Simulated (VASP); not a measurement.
Write the native input for VASP 6.6.1 that does the following.

```
Task                   : single point
Functional             : PBEsol
Potentials or basis    : VASP PAW PBE potentials, release 64 (Al, Ni)
Cutoff                 : 520 eV
k mesh                 : 20 × 20 × 20
Occupations            : gaussian, width 0.15 eV
Spin                   : no spin polarisation
Dipole correction      : no
Further INCAR settings : ALGO = Fast; EDIFF = 1e-06; NBANDS = 14
```

The structure of AlNi lies in POSCAR:

```
AlNi
1.0
    2.0213280871     -2.0213497883      0.0000000000
    2.0213280871      2.0213497883      0.0000000000
    0.0000000000      0.0000000000      2.8694088109
Al Ni
1 1
Direct
   -0.0000001878     -0.0349820986     -0.0348503844
    0.5000000000      0.5000000000      0.5000000000
```

This cell differs from its parent crystal: atom 1 (Al) moved by (-0.100, -0.100) A along [1 1 0] and z.

The input as run:

INCAR

```
SYSTEM = AlNi
PREC = Accurate
ENCUT = 520
EDIFF = 1E-6
ISMEAR = 0
SIGMA = 0.15
LREAL = .False.
LASPH = .True.
NELM = 100
ALGO = Fast
ISIF = 2
LWAVE = .False.
LCHARG = .False.
GGA = PS
NBANDS = 14
```

KPOINTS

```
regular mesh
0
Gamma
  20 20 20
  0 0 0
```

Potentials or basis: VASP PAW PBE potentials, release 64 (Al, Ni).

Command:

```bash
$ cat potpaw_PBE.64/Al/POTCAR potpaw_PBE.64/Ni/POTCAR > POTCAR
$ mpirun -np 1 vasp_std > vasp.out
```

It gave:

| Property | Result |
| --- | --- |
| Pressure | 1.7 GPa |
| Largest force | 0.914 eV/Å |
| Band gap on the k mesh | zero (an odd number of electrons rules out a gap without spin polarisation) |

Caveat: the cell differs from its parent crystal (atom 1 (Al) moved by (-0.100, -0.100) A along [1 1 0] and z); the PAW data sets were made with another functional, which shifts forces and pressure a little.

Run time: 6.5 min on 1 thread of Intel(R) Xeon(R) 6975P-C (Granite Rapids), on a shared host, peak memory 1.3 GiB.
